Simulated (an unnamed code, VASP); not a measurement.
**Two plane-wave programs on Ru**

File INCAR:

```
ALGO = Fast
EDIFF = 1E-6
ENCUT = 520
GGA = PS
ISIF = 2
ISMEAR = 0
LASPH = T
LCHARG = F
LREAL = F
LWAVE = F
NBANDS = 21
NELM = 100
PREC = Accurate
SIGMA = 0.15
```

KPOINTS

```
k-points
0
Gamma
  18 18 10
```

The input POSCAR:

```
Ru
1.0
    2.5820973631      0.0000000000      0.0000000000
   -1.2910486816      2.2361619115      0.0000000000
    0.0000000000      0.0000000000      4.2523798378
Ru
2
Direct
    0.3533605057      0.7067210114      0.2500000000
    0.6466394943      0.2932789886      0.7500000000
```

Input for the unnamed code:

```yaml
crystal:
  lattice:
    - [2.5820973631, 0.0, 0.0]
    - [-1.2910486816, 2.2361619115, 0.0]
    - [0.0, 0.0, 4.2523798378]
  atoms:
    - { symbol: Ru, position: [0.3533605057, 0.7067210114, 0.25] }
    - { symbol: Ru, position: [0.6466394943, 0.2932789886, 0.75] }
basis:
  ecutwfc: 420
kpoints:
  mp_grid: { grid: [18, 18, 10] }
hamiltonian:
  xc: pbesol
  pseudopotentials: { kind: paw, paw: { folder: soft_1 } }
scf:
  occupations: { method: gaussian, width: 0.15 }
output:
  forces: true
  stress: true
  eigenvalues: true
```

Change from the starting cell: mode 5 frozen in at +0.093 Å, equal normal strain along x and y -0.0400.

Alike in both runs: task single point; functional PBEsol; k mesh 18 × 18 × 10; occupations gaussian, width 0.15 eV; no spin polarisation.

|  | VASP | unnamed code |
| --- | --- | --- |
| version | VASP 6.6.1 | unnamed code |
| potentials or method | VASP PAW PBE potentials, release 64 (Ru_pv) | scalar-relativistic, plane waves, PAW |
| plane-wave cutoff (eV) | 520 | 420 |
| valence electrons in the cell | 28 | 32 |

```csv
,VASP,unnamed code,unnamed code less VASP
gap on the k mesh at the Fermi level (eV),none,none,-
pressure (GPa),36.6,36.6,-0.05
"traceless stress, the component that is largest in VASP (GPa)",-13.90,-13.94,-0.040
rms of the force components (eV/Å),0.842,0.840,-0.0017
```

VASP's potentials were made for PBE, not for PBEsol, and the unnamed code warns of the same on its side. Atom by atom the forces differ by 0.002 eV/Å (rms over components). A gap of «none» marks a metal or a gap that the smearing closes. Both programs put the cell under a high pressure, so it lies far from rest at this level. The functional is the same, so the differences come from potentials, cutoffs and numerics. VASP's potentials hold 28 valence electrons a cell and the unnamed code's 32, so a difference there can come from the potentials and not from the codes.

How long it took:

|  | unnamed code | VASP |
| --- | --- | --- |
| wall time | 6 s | not given |
| run on | 1 thread | 1 core |
| processor | Intel Xeon 6975P-C (Granite Rapids) | Intel Xeon 6975P-C (Granite Rapids) |
| launch command | `dft run input.yaml --threads 1 --pin off --max-ram 2048MiB --backend cpu --events-out ev --progress --plain --runs-dir out` | `mpirun -np 1 vasp_std > vasp.out` |

Each run was timed once on a shared host, so it is rough. A run may also have computed things that aren't shown. The unnamed code was a development build. These times show the scale of the cost.
